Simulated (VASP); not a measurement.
# Ir in VASP: notebook

Ir is run at these levels: PBEsol; tasks: single point.

All numbers are computed with VASP 6.6.1; they aren't measurements. Logs are shortened: lines on timing, memory, paths and dates and some standing lists are left out, and cuts for length are marked.

### Step 1. The cell of the first run

The structure is cubic, space group Fm-3m (No. 225). The conventional cell has a = 3.724 Å, b = 3.724 Å, c = 3.724 Å, α = 90.00°, β = 90.00°, γ = 90.00°. Ir (site symmetry m-3m) has 12 Ir at 2.63 Å within 3.5 Å.

### Step 2. Single point, PBEsol (strain -0.030 along x and y, -0.030 along z)

INCAR reads:

```
SYSTEM = Ir
ALGO     = Normal         ! electronic algorithm
EDIFF    = 1E-7           ! SCF threshold, eV
ENCUT    = 520            ! plane-wave cutoff, eV
GGA      = PS             ! functional
ISIF     = 2              ! what is computed and relaxed
ISMEAR   = 0              ! smearing method
LASPH    = .TRUE.         ! aspherical terms in the spheres
LCHARG   = .FALSE.        ! write CHGCAR
LREAL    = .FALSE.        ! projectors in reciprocal space
LWAVE    = .FALSE.        ! write WAVECAR
NBANDS   = 10             ! bands
NELM     = 80             ! most SCF steps
PREC     = Accurate       ! precision mode
SIGMA    = 0.15           ! smearing width, eV
```

KPOINTS reads:

```
k-points
0
G
  22 22 22
  0 0 0
```

POSCAR reads:

```
Ir
1.0
    0.0000000000      1.8621090000      1.8621090000
    1.8621090000      0.0000000000      1.8621090000
    1.8621090000      1.8621090000      0.0000000000
Ir
1
Direct
    0.0000000000      0.0000000000      0.0000000000
```

Potentials or basis: VASP PAW PBE potentials, release 64 (Ir).

The run is started by

```
cat potpaw_PBE.64/Ir/POTCAR > POTCAR
mpirun -np 1 vasp_std > vasp.out
```

OUTCAR:

```text
SYSTEM = Ir
   EDIFF = 1E-7
   ENCUT = 520
   GGA = PS
   ISIF = 2
   ISMEAR = 0
   LASPH = .TRUE.
   LREAL = .FALSE.
   NELM = 80
   PREC = Accurate

 ion  position               nearest neighbor table
   1  0.000  0.000  0.000-

  LATTYP: Found a face centered cubic cell.
 ALAT       =     3.7242180000

  Lattice vectors:

 A1 = (   0.0000000000,   1.8621090000,   1.8621090000)
 A2 = (   1.8621090000,   0.0000000000,   1.8621090000)
 A3 = (   1.8621090000,   1.8621090000,   0.0000000000)

Analysis of symmetry for initial positions (statically):
=====================================================================
 Subroutine PRICEL returns:
 Original cell was already a primitive cell.

 Routine SETGRP: Setting up the symmetry group for a
 face centered cubic supercell.

 Subroutine GETGRP returns: Found 48 space group operations
 (whereof 48 operations were pure point group operations)
 out of a pool of 48 trial point group operations.

The static configuration has the point symmetry O_h .

Analysis of symmetry for dynamics (positions and initial velocities):
=====================================================================
 Subroutine PRICEL returns:
 Original cell was already a primitive cell.

 Routine SETGRP: Setting up the symmetry group for a
 face centered cubic supercell.

 Subroutine GETGRP returns: Found 48 space group operations
 (whereof 48 operations were pure point group operations)
 out of a pool of 48 trial point group operations.

The dynamic configuration has the point symmetry O_h .

 Subroutine INISYM returns: Found 48 space group operations
 (whereof 48 operations are pure point group operations),
 and found     1 'primitive' translations

----------------------------------------------------------------------------------------

                                     Primitive cell

  volume of cell :      12.9135

  direct lattice vectors                    reciprocal lattice vectors
     0.000000000  1.862109000  1.862109000    -0.268512745  0.268512745  0.268512745
     1.862109000  0.000000000  1.862109000     0.268512745 -0.268512745  0.268512745
     1.862109000  1.862109000  0.000000000     0.268512745  0.268512745 -0.268512745

  length of vectors
     2.633419802  2.633419802  2.633419802     0.465077718  0.465077718  0.465077718

  position of ions in fractional coordinates (direct lattice)
     0.000000000  0.000000000  0.000000000

  ion indices of the primitive-cell ions
   primitive index   ion index
                 1           1

----------------------------------------------------------------------------------------

 KPOINTS: k-points

Automatic generation of k-mesh.
 Grid dimensions read from file:
 generate k-points for:   22   22   22

 Generating k-lattice:

  Cartesian coordinates                     Fractional coordinates (reciprocal lattice)
    -0.012205125  0.012205125  0.012205125     0.045454545  0.000000000  0.000000000
     0.012205125 -0.012205125  0.012205125     0.000000000  0.045454545  0.000000000
     0.012205125  0.012205125 -0.012205125     0.000000000  0.000000000  0.045454545

  Length of vectors
     0.021139896  0.021139896  0.021139896

  Shift w.r.t. Gamma in fractional coordinates (k-lattice)
     0.000000000  0.000000000  0.000000000

 Subroutine IBZKPT returns following result:
 ===========================================

 Found    328 irreducible k-points:

 Following reciprocal coordinates:
            Coordinates               Weight
  0.000000  0.000000  0.000000      1.000000
  0.045455  0.000000  0.000000      8.000000
  0.090909  0.000000  0.000000      8.000000
  0.136364  0.000000  0.000000      8.000000
  0.181818  0.000000  0.000000      8.000000
  0.227273  0.000000  0.000000      8.000000
[... 16 lines left out ...]
  0.500000  0.045455  0.000000     24.000000
 -0.454545  0.045455  0.000000     24.000000
 [... further k-points ...]
   k-points           NKPTS =    328   k-points in BZ     NKDIM =    328   number of bands    NBANDS=     10
   number of dos      NEDOS =    301   number of ions     NIONS =      1
   total plane-waves  NPLWV =   8000
   dimension x,y,z NGX =    20 NGY =   20 NGZ =   20
   dimension x,y,z NGXF=    40 NGYF=   40 NGZF=   40
   ions per type =               1
   NGX,Y,Z   is equivalent  to a cutoff of  12.63, 12.63, 12.63 a.u.
   NGXF,Y,Z  is equivalent  to a cutoff of  25.25, 25.25, 25.25 a.u.
 SYSTEM =  Ir
   PREC   = accura    normal or accurate (medium, high low for compatibility)
   ISTART =      0    job   : 0-new  1-cont  2-samecut
   ICHARG =      2    charge: 1-file 2-atom 10-const
   ISPIN  =      1    spin polarized calculation?
   LNONCOLLINEAR =      F non collinear calculations
   LSORBIT =      F    spin-orbit coupling
   LASPH  =      T    aspherical Exc in radial PAW
   ENCUT  =  520.0 eV  38.22 Ry    6.18 a.u.   4.90  4.90  4.90*2*pi/ulx,y,z
   NELM   =     80;   NELMIN=  2; NELMDL= -5     # of ELM steps
   EDIFF  = 0.1E-06   stopping-criterion for ELM
   LREAL  =      F    real-space projection
   EDIFFG = 0.1E-05   stopping-criterion for IOM
   NSW    =      0    number of steps for IOM
   IBRION =     -1    ionic relax: 0-MD 1-quasi-New 2-CG
   NFREE  =      0    steps in history (QN), initial steepest desc. (CG)
   ISIF   =      2    stress and relaxation
   ISYM   =      2    0-nonsym 1-usesym 2-fastsym
   POTIM  = 0.5000    time-step for ionic-motion
   TEBEG  =    0.0;   TEEND  =   0.0 temperature during run
   PSTRESS=    0.0 pullay stress
   NELECT =       9.0000    total number of electrons
   NUPDOWN=      -1.0000    fix difference up-down
   EMIN   =  10.00;   EMAX   =-10.00  energy-range for DOS
   EFERMI =   0.00;   METHOD = LEGACY
   ISMEAR =     0;   SIGMA  =   0.15  broadening in eV -4-tet -1-fermi 0-gaus
   EFERMI_NEDOS =   21; number of points for ismear=-14 and -15
   IALGO  =     38    algorithm
   IMIX   =      4    mixing-type and parameters
     AMIX     =   0.40;   BMIX     =  1.00
     AMIX_MAG =   1.60;   BMIX_MAG =  1.00
  volume/ion in A,a.u.               =      12.91        87.14
  Fermi-wavevector in a.u.,A,eV,Ry     =   1.451467  2.742875 28.664171  2.106757
  Thomas-Fermi vector in A             =   2.568961
   LORBIT       =      0    0 simple, 1 ext, 2 COOP (PROOUT), +10 PAW based schemes
   GGA     = PS    functional components
   LHFCALC =     F    Hartree Fock is set to
   AEXX    =    0.0000 exact exchange contribution
   IVDW    =     0    specifies the selected vdW correction
   LEPSILON=     F    determine dielectric tensor
   LRPA    =     F    only Hartree local field effects (RPA)
 non-spin polarized calculation
 Gauss-broadening in eV      SIGMA  =   0.15
  energy-cutoff  :      520.00
  volume of cell :       12.91
 maximum number of plane-waves:       360
   NGX =  9   NGY =  9   NGZ =  9

 number of electron       8.9999999 magnetization

 Free energy of the ion-electron system (eV)
  ---------------------------------------------------
  ext. energy  EPLUGINS =         0.00000000
  ---------------------------------------------------
  free energy    TOTEN  =        -9.67936238 eV

  energy without entropy =       -9.66890757  energy(sigma->0) =       -9.67413497

 E-fermi :  11.8812     XC(G=0): -14.6424

 val. band max:       11.8780926100   @ k =   0.4091   0.1818   0.0455
 cond. band min:      11.8815619250   @ k =   0.3636   0.2273   0.0000
 fundamental gap:      0.0034693150
 Fermi energy:        11.8811946424

 k-point     1 :       0.0000    0.0000    0.0000
  band No.  band energies     occupation
      1      -0.2990      2.00000
      2       7.4224      2.00000
      3       7.4224      2.00000
      4       7.4224      2.00000
      5      10.5574      2.00000
      6      10.5574      2.00000
      7      26.0053      0.00000
      8      32.1389      0.00000
      9      32.1389      0.00000
     10      32.1389      0.00000

 k-point     2 :       0.0455    0.0000    0.0000
  band No.  band energies     occupation
      1      -0.1969      2.00000
      2       7.3633      2.00000
      3       7.4687      2.00000
      4       7.4687      2.00000
      5      10.5243      2.00000
      6      10.5243      2.00000
      7      26.1909      0.00000
      8      31.5848      0.00000
      9      32.3135      0.00000
     10      32.3135      0.00000

 k-point     3 :       0.0909    0.0000    0.0000
  band No.  band energies     occupation
      1       0.1020      2.00000
      2       7.2041      2.00000
      3       7.5964      2.00000
      4       7.5964      2.00000
      5      10.4424      2.00000
      6      10.4424      2.00000
      7      26.7172      0.00000
      8      30.4202      0.00000
      9      32.8268      0.00000
     10      32.8268      0.00000

 k-point     4 :       0.1364    0.0000    0.0000
  band No.  band energies     occupation
      1       0.5722      2.00000
      2       6.9959      2.00000
      3       7.7675      2.00000
      4       7.7675      2.00000
      5      10.3638      2.00000
      6      10.3638      2.00000
      7      27.4645      0.00000
      8      29.1742      0.00000
      9      33.6482      0.00000
     10      33.6482      0.00000
[... 222 lines left out ...]
 k-point    22 :       0.4545    0.0455    0.0000
  band No.  band energies     occupation
      1       2.8470      2.00000
      2       7.2495      2.00000
      3       7.4389      2.00000
      4       9.9076      2.00000
      5      12.9133      0.00000
      6      13.0054      0.00000
      7      20.8394      0.00000
      8      26.0106      0.00000
      9      32.5828      0.00000
     10      33.0513      0.00000

 k-point    23 :       0.5000    0.0455    0.0000
  band No.  band energies     occupation
      1       2.8315      2.00000
      2       7.2046      2.00000
      3       7.3754      2.00000
      4      10.4268      2.00000
      5      12.9958      0.00000
      6      13.3984      0.00000
      7      20.1313      0.00000
      8      25.7605      0.00000
      9      32.3821      0.00000
     10      32.4008      0.00000

 k-point    24 :      -0.4545    0.0455    0.0000
  band No.  band energies     occupation
      1       2.8359      2.00000
      2       7.2273      2.00000
      3       7.3743      2.00000
      4      10.3362      2.00000
      5      12.8293      0.00000
      6      13.4412      0.00000
      7      20.2875      0.00000
      8      25.8108      0.00000
      9      32.2515      0.00000
     10      32.7100      0.00000

 [... further k-points ...]

------------------------ aborting loop because EDIFF is reached ----------------------------------------

  FORCE on cell =-STRESS in cart. coord.  units (eV):
  Direction    XX          YY          ZZ          XY          YZ          ZX
  --------------------------------------------------------------------------------------
  -------------------------------------------------------------------------------------
  Total        3.4065233      3.4065233      3.4065233      0.0000000     -0.0000000      0.0000000
  in kB      422.6458955    422.6458955    422.6458955      0.0000000     -0.0000000      0.0000000
  external PRESSURE =     422.6458955 kB  Pullay stress =       0.0000000 kB

 VOLUME and BASIS-vectors are now :
 -----------------------------------------------------------------------------
  energy-cutoff  :      520.00
  volume of cell :       12.91
      direct lattice vectors                 reciprocal lattice vectors
     0.000000000  1.862109000  1.862109000    -0.268512745  0.268512745  0.268512745
     1.862109000  0.000000000  1.862109000     0.268512745 -0.268512745  0.268512745
     1.862109000  1.862109000  0.000000000     0.268512745  0.268512745 -0.268512745

 POSITION                                       TOTAL-FORCE (eV/Angst)
 -----------------------------------------------------------------------------------
      0.00000      0.00000      0.00000         0.000000      0.000000      0.000000
 -----------------------------------------------------------------------------------
    total drift:                                0.000000      0.000000     -0.000000

  FREE ENERGIE OF THE ION-ELECTRON SYSTEM (eV)
  ---------------------------------------------------
  free  energy   TOTEN  =        -9.6793623755 eV

  energy  without entropy=       -9.6689075707  energy(sigma->0) =       -9.67413497
```

Wall time 15 s (1 thread of Intel Xeon 6975P-C (Granite Rapids), shared host); peak memory 0.16 GiB.

Results:

| Property | Result |
| --- | --- |
| Free energy | -9.6794 eV |
| Pressure | 42.3 GPa |
| Band gap on the k mesh | zero (an odd number of electrons rules out a gap without spin polarisation) |

Caveat: the cell differs from its parent crystal (strain -0.030 along x and y, -0.030 along z); the cell stands under pressure; the PAW data sets were made with another functional, which shifts forces and pressure a little; spin-orbit coupling is left out, which moves the levels of the heavy elements.

### Step 3. Single point, PBEsol (strain -0.015 along x and y, -0.015 along z)

INCAR reads:

```
PREC = Accurate ; ENCUT = 520
EDIFF = 1E-6 ; ISMEAR = 0
SIGMA = 0.15 ; LREAL = F
LASPH = T ; NELM = 60
ALGO = Normal ; ISIF = 2
LWAVE = F ; LCHARG = T
GGA = PS ; LELF = T
LVHAR = T ; NBANDS = 10
```

KPOINTS reads:

```
Automatic mesh
0
Gamma
  22 22 22
```

POSCAR reads:

```
Ir
1.0
    0.0000000000      1.8909045000      1.8909045000
    1.8909045000      0.0000000000      1.8909045000
    1.8909045000      1.8909045000      0.0000000000
Ir
1
Direct
    0.0000000000      0.0000000000      0.0000000000
```

Potentials or basis: VASP PAW PBE potentials, release 64 (Ir).

The run is started by

```
cat potpaw_PBE.64/Ir/POTCAR > POTCAR
mpirun -np 1 vasp_std > vasp.out
```

It took 16 s on 1 thread of Intel Xeon 6975P-C (Granite Rapids), shared host; peak memory 0.17 GiB.

It converged, with:

```yaml
Free_energy: -9.7915 eV
Pressure: 17.7 GPa
Band_gap_on_the_k_mesh: zero (an odd number of electrons rules out a gap without spin polarisation)
```

Levels at points of the mesh, in eV from the Fermi level:
```
           k point  band 1  band 2  band 3  band 4  band 5  band 6  band 7  band 8  band 9
(0.00, 0.00, 0.00)  -11.66   -4.15   -4.15   -4.15   -1.24   -1.24   14.25   20.10   20.10
(0.50, 0.00, 0.00)   -8.61   -4.27   -4.27   -0.91    1.02    1.02    7.73   13.79   20.18
(0.50, 0.50, 0.00)   -8.46   -7.85    1.00    1.64    1.64    1.68   11.13   11.91   11.91
```

Caveat: the cell differs from its parent crystal (strain -0.015 along x and y, -0.015 along z); the cell stands under pressure; the PAW data sets were made with another functional, which shifts forces and pressure a little; spin-orbit coupling is left out, which moves the levels of the heavy elements.

(Part 1 of 2 ends here.)

The gap in the log of VASP goes by the Fermi energy; the results here count the filled bands.